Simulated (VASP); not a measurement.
# Nb2Sb3F (P4/mmm) in VASP: a series of runs

The runs below take Nb2Sb3F through single point, with PBE.

Everything below comes from runs of VASP 6.6.1. Logs are shortened: lines on timing, memory, paths and dates and some standing lists are left out, and cuts for length are marked.

## Step 1: The cell of the first run

The structure is tetragonal, space group P4/mmm (No. 123). Conventional cell: a = 5.548 Å, b = 5.548 Å, c = 5.414 Å, α = 90.00°, β = 90.00°, γ = 90.00°. Within 3.6 Å of Nb (site symmetry mmm) lie 2 Sb at 2.71 Å and 2 F at 2.77 Å. Within 3.6 Å of Sb (site symmetry mmm) lie 2 Nb at 2.71 Å and 2 Sb at 2.77 Å. Sb (site symmetry 4/mmm) has 2 F at 2.71 Å and 4 Sb at 2.77 Å within 3.6 Å. F (site symmetry 4/mmm) has 2 Sb at 2.71 Å and 4 Nb at 2.77 Å within 3.6 Å.

The cell was generated, and may not be a known phase.

## Step 2: Single point, PBE

INCAR

```
SYSTEM = Nb2Sb3F
PREC = Accurate
ENCUT = 600
EDIFF = 1E-6
ISMEAR = 0
SIGMA = 0.15
LREAL = .False.
LASPH = .True.
NELM = 120
ALGO = Normal
ISIF = 2
LWAVE = .False.
LCHARG = .False.
GGA = PE
NBANDS = 33
GGA_COMPAT = .False.
```

KPOINTS

```
regular mesh
0
Gamma
  2 2 3
  0 0 0
```

POSCAR

```
Nb2Sb3F
1.0
    5.5482012400      0.0000000000      0.0000000000
    0.0000000000      5.5482012400      0.0000000000
    0.0000000000      0.0000000000      5.4144799942
Nb Sb F
2 3 1
Direct
    0.0000000000      0.5000000000      0.0000000000
    0.5000000000      0.0000000000      0.0000000000
    0.0000000000      0.5000000000      0.5000000000
    0.5000000000      0.0000000000      0.5000000000
    0.0000000000      0.0000000000      0.5000000000
    0.0000000000      0.0000000000      0.0000000000
```

Potentials or basis: VASP PAW PBE potentials, release 64 (Nb_sv, Sb, F).

Started as:

```sh
> cat potpaw_PBE.64/Nb_sv/POTCAR potpaw_PBE.64/Sb/POTCAR potpaw_PBE.64/F/POTCAR > POTCAR
> mpirun -np 1 vasp_std > vasp.out
```

OUTCAR:

```text
SYSTEM = Nb2Sb3F
   PREC = Accurate
   ENCUT = 600
   EDIFF = 1E-6
   ISMEAR = 0
   LREAL = .False.
   LASPH = .True.
   NELM = 120
   ISIF = 2
   GGA = PE

 ion  position               nearest neighbor table
   1  0.000  0.500  0.000-   3 2.71   3 2.71
   2  0.500  0.000  0.000-   4 2.71   4 2.71
   3  0.000  0.500  0.500-   1 2.71   1 2.71   5 2.77   5 2.77
   4  0.500  0.000  0.500-   2 2.71   2 2.71   5 2.77   5 2.77
   5  0.000  0.000  0.500-   6 2.71   6 2.71   3 2.77   4 2.77   3 2.77   4 2.77
   6  0.000  0.000  0.000-   5 2.71   5 2.71

  LATTYP: Found a simple tetragonal cell.
 ALAT       =     5.5482012400
 C/A-ratio  =     0.9758982704

  Lattice vectors:

 A1 = (   5.5482012400,   0.0000000000,   0.0000000000)
 A2 = (   0.0000000000,   5.5482012400,   0.0000000000)
 A3 = (   0.0000000000,   0.0000000000,   5.4144799942)

Analysis of symmetry for initial positions (statically):
=====================================================================
 Subroutine PRICEL returns:
 Original cell was already a primitive cell.

 Routine SETGRP: Setting up the symmetry group for a
 simple tetragonal supercell.

 Subroutine GETGRP returns: Found 16 space group operations
 (whereof 16 operations were pure point group operations)
 out of a pool of 16 trial point group operations.

The static configuration has the point symmetry D_4h.

Analysis of symmetry for dynamics (positions and initial velocities):
=====================================================================
 Subroutine PRICEL returns:
 Original cell was already a primitive cell.

 Routine SETGRP: Setting up the symmetry group for a
 simple tetragonal supercell.

 Subroutine GETGRP returns: Found 16 space group operations
 (whereof 16 operations were pure point group operations)
 out of a pool of 16 trial point group operations.

The dynamic configuration has the point symmetry D_4h.

 Subroutine INISYM returns: Found 16 space group operations
 (whereof 16 operations are pure point group operations),
 and found     1 'primitive' translations

----------------------------------------------------------------------------------------

                                     Primitive cell

  volume of cell :     166.6714

  direct lattice vectors                    reciprocal lattice vectors
     5.548201240  0.000000000  0.000000000     0.180238596  0.000000000  0.000000000
[... 78 lines left out ...]
   NSW    =      0    number of steps for IOM
   IBRION =     -1    ionic relax: 0-MD 1-quasi-New 2-CG
   NFREE  =      0    steps in history (QN), initial steepest desc. (CG)
   ISIF   =      2    stress and relaxation
   ISYM   =      2    0-nonsym 1-usesym 2-fastsym
   POTIM  = 0.5000    time-step for ionic-motion
   TEBEG  =    0.0;   TEEND  =   0.0 temperature during run
   PSTRESS=    0.0 pullay stress
   NELECT =      48.0000    total number of electrons
   NUPDOWN=      -1.0000    fix difference up-down
   EMIN   =  10.00;   EMAX   =-10.00  energy-range for DOS
   EFERMI =   0.00;   METHOD = LEGACY
   ISMEAR =     0;   SIGMA  =   0.15  broadening in eV -4-tet -1-fermi 0-gaus
   EFERMI_NEDOS =   21; number of points for ismear=-14 and -15
   IALGO  =     38    algorithm
   IMIX   =      4    mixing-type and parameters
     AMIX     =   0.40;   BMIX     =  1.00
     AMIX_MAG =   1.60;   BMIX_MAG =  1.00
  volume/ion in A,a.u.               =      27.78       187.46
  Fermi-wavevector in a.u.,A,eV,Ry     =   1.081106  2.042994 15.902349  1.168790
  Thomas-Fermi vector in A             =   2.217114
   LORBIT       =      0    0 simple, 1 ext, 2 COOP (PROOUT), +10 PAW based schemes
   GGA     = PE    functional components
   LHFCALC =     F    Hartree Fock is set to
   AEXX    =    0.0000 exact exchange contribution
   IVDW    =     0    specifies the selected vdW correction
   LEPSILON=     F    determine dielectric tensor
   LRPA    =     F    only Hartree local field effects (RPA)
 non-spin polarized calculation
 Gauss-broadening in eV      SIGMA  =   0.15
  energy-cutoff  :      600.00
  volume of cell :      166.67
 maximum number of plane-waves:      5596
 NGX is ok and might be reduce to    48

 number of electron      47.9999997 magnetization

 Free energy of the ion-electron system (eV)
  ---------------------------------------------------
  ext. energy  EPLUGINS =         0.00000000
  ---------------------------------------------------
  free energy    TOTEN  =       -28.77206148 eV

  energy without entropy =      -28.66562664  energy(sigma->0) =      -28.71884406

 E-fermi :   5.8487     XC(G=0):  -9.3891

 val. band max:        5.8295988008   @ k =   0.5000   0.0000   0.0000
 cond. band min:       5.9397250485   @ k =   0.5000   0.0000   0.3333
 fundamental gap:      0.1101262477
 Fermi energy:         5.8487456095

 k-point     1 :       0.0000    0.0000    0.0000
  band No.  band energies     occupation
      1     -49.7464      2.00000
      2     -49.7436      2.00000
      3     -25.9060      2.00000
      4     -25.9060      2.00000
      5     -25.7658      2.00000
      6     -25.7658      2.00000
[... 205 lines left out ...]
     32       8.0428      0.00000
     33       8.0432      0.00000

------------------------ aborting loop because EDIFF is reached ----------------------------------------

  FORCE on cell =-STRESS in cart. coord.  units (eV):
  Direction    XX          YY          ZZ          XY          YZ          ZX
  --------------------------------------------------------------------------------------
  -------------------------------------------------------------------------------------
  Total       -0.0167581     -0.0167581     -0.1996982      0.0000000      0.0000000      0.0000000
  in kB       -0.1610920     -0.1610920     -1.9196571      0.0000000      0.0000000      0.0000000
  external PRESSURE =      -0.7472804 kB  Pullay stress =       0.0000000 kB

 VOLUME and BASIS-vectors are now :
 -----------------------------------------------------------------------------
  energy-cutoff  :      600.00
  volume of cell :      166.67
      direct lattice vectors                 reciprocal lattice vectors
     5.548201240  0.000000000  0.000000000     0.180238596  0.000000000  0.000000000
     0.000000000  5.548201240  0.000000000     0.000000000  0.180238596  0.000000000
     0.000000000  0.000000000  5.414479994     0.000000000  0.000000000  0.184689943

 POSITION                                       TOTAL-FORCE (eV/Angst)
 -----------------------------------------------------------------------------------
      0.00000      2.77410      0.00000         0.000000      0.000000      0.000000
      2.77410      0.00000      0.00000         0.000000      0.000000      0.000000
      0.00000      2.77410      2.70724         0.000000      0.000000      0.000000
      2.77410      0.00000      2.70724         0.000000      0.000000      0.000000
      0.00000      0.00000      2.70724         0.000000      0.000000      0.000000
      0.00000      0.00000      0.00000         0.000000      0.000000      0.000000
 -----------------------------------------------------------------------------------
    total drift:                                0.000000      0.000000      0.000000

  FREE ENERGIE OF THE ION-ELECTRON SYSTEM (eV)
  ---------------------------------------------------
  free  energy   TOTEN  =       -28.7720614774 eV

  energy  without entropy=      -28.6656266390  energy(sigma->0) =      -28.71884406
```

stdout:

```text
POSCAR found type information on POSCAR NbSbF
 POSCAR found :  3 types and       6 ions
 scaLAPACK will be used
 LDA part: xc-table for (Slater+PW92), standard interpolation
 POSCAR, INCAR and KPOINTS ok, starting setup
 FFT: planning ... GRIDC
 FFT: planning ... GRID_SOFT
 FFT: planning ... GRID
 WAVECAR not read
 entering main loop
```

It took 71 s on 1 thread of Intel Xeon 8481C, shared host; peak memory 0.33 GiB.

Results:

```yaml
Free_energy: -28.7721 eV
Pressure: -0.1 GPa
Band_gap_on_the_k_mesh: zero (bands 24 and 25 overlap by 0.18 eV)
```

Stress tensor (GPa, compression positive):
```
-0.02  0.00  0.00
 0.00 -0.02  0.00
 0.00  0.00 -0.19
```

Caveat: the k points lie up to 0.57 Å⁻¹ apart; spin-orbit coupling is left out, which moves the levels of the heavy elements.

## Step 3: Single point, PBE

This run uses another cell than the first one, of 26.13 Å³/atom.

INCAR

```
ALGO = Normal
EDIFF = 1E-6
ENCUT = 600
GGA = PE
GGA_COMPAT = F
ISIF = 2
ISMEAR = 0
LASPH = T
LCHARG = F
LREAL = F
LWAVE = F
NBANDS = 33
NELM = 120
PREC = Accurate
SIGMA = 0.15
```

KPOINTS

```
k-points
0
Gamma
  3 3 2
```

POSCAR

```
Nb2Sb3F
1.0
    5.5107817427      0.0000000000      0.0000000000
    0.0000000000      5.5107817427      0.0000000000
    0.0000000000      0.0000000000      5.1627772338
Nb Sb F
2 3 1
Direct
    0.5000000000      0.5000000000      0.0000000000
    0.0000000000      0.0000000000      0.0000000000
    0.0000000000      0.5000000000      0.0000000000
    0.5000000000      0.0000000000      0.0000000000
    0.0000000000      0.0000000000      0.5000000000
    0.5000000000      0.5000000000      0.5000000000
```

Potentials or basis: VASP PAW PBE potentials, release 64 (Nb_sv, Sb, F).

Started as:

```sh
> cat potpaw_PBE.64/Nb_sv/POTCAR potpaw_PBE.64/Sb/POTCAR potpaw_PBE.64/F/POTCAR > POTCAR
> mpirun -np 1 vasp_std > vasp.out
```

Wall time 69 s (1 thread of Intel Xeon 8481C, shared host); peak memory 0.31 GiB.

The run converged. Its results:

```yaml
Free_energy: -34.7338 eV
Pressure: -0.4 GPa
Band_gap_on_the_k_mesh: zero (bands 24 and 25 overlap by 0.15 eV)
```

Stress tensor (GPa, compression positive):
```
-0.34  0.00  0.00
 0.00 -0.34  0.00
 0.00  0.00 -0.50
```

Levels at points of the mesh, in eV from the Fermi level:
```csv
k point,band 22,band 23,band 24,band 25,band 26,band 27
"(0.00, 0.00, 0.00)",-0.40,-0.40,-0.25,0.00,0.13,0.13
"(0.00, 0.00, 0.50)",-1.30,-0.77,-0.24,0.07,0.07,0.24
```

Caveat: the k points lie up to 0.61 Å⁻¹ apart; spin-orbit coupling is left out, which moves the levels of the heavy elements.

The gap in the log of VASP goes by the Fermi energy; the results here count the filled bands.